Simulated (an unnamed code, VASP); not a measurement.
**Mn3Si in VASP and in the unnamed code**

```
CELL_PARAMETERS angstrom
2.79120 0.00000 0.00000
0.00000 2.79120 0.00000
0.00000 0.00000 5.68433
ATOMIC_POSITIONS crystal
Mn 0.50000 0.50000 0.00000
Mn 0.00000 0.00000 0.25345
Mn 0.00000 0.00000 0.74655
Si 0.50000 0.50000 0.50000
```

Alike in both runs: functional PBEsol; k mesh 10 × 10 × 5; occupations fermi-dirac, width 0.05 eV; collinear spin.

|  | VASP | unnamed code |
| --- | --- | --- |
| version | VASP 6.6.1 | unnamed code |
| potentials or method | VASP PAW PBE potentials, release 64 (Mn_pv, Si), cutoff 520 eV | all-electron LAPW, scalar-relativistic |
| task | single point | band structure |

|  | VASP | unnamed code | unnamed code less VASP |
| --- | --- | --- | --- |
| gap on the k mesh at the Fermi level (eV) | none | none | - |
| pressure (GPa) | -10.3 | -10.6 | -0.31 |
| traceless stress, the component that is largest in VASP (GPa) | 0.44 | 0.46 | +0.022 |
| rms of the force components (eV/Å) | 0.041 | 0.042 | +0.0011 |
| net moment per atom (μB) | 0.28 | 0.28 | -0.001 |
| size of the moment on the site where the two differ most (μB) | 1.76 | 1.73 | -0.031 |

VASP's potentials were made for PBE, not for PBEsol. Site moments also hang on the region over which each program counts them. Atom by atom the forces differ by 0.001 eV/Å (rms over components). A gap of «none» marks a metal or a gap that the smearing closes. The unnamed code ran all-electron here, and VASP with PAW potentials.

Run times:

- unnamed code: 38 s of wall time on 4 threads of an Arm Neoverse V1, started by `dft run input.yaml --threads 4 --pin off --max-ram 12288MiB --backend cpu --events-out ev --progress --plain --runs-dir out`.

Each run was timed once on a host shared with other jobs, which can slow it. A run may also have computed things that aren't shown. The unnamed code was a development build.
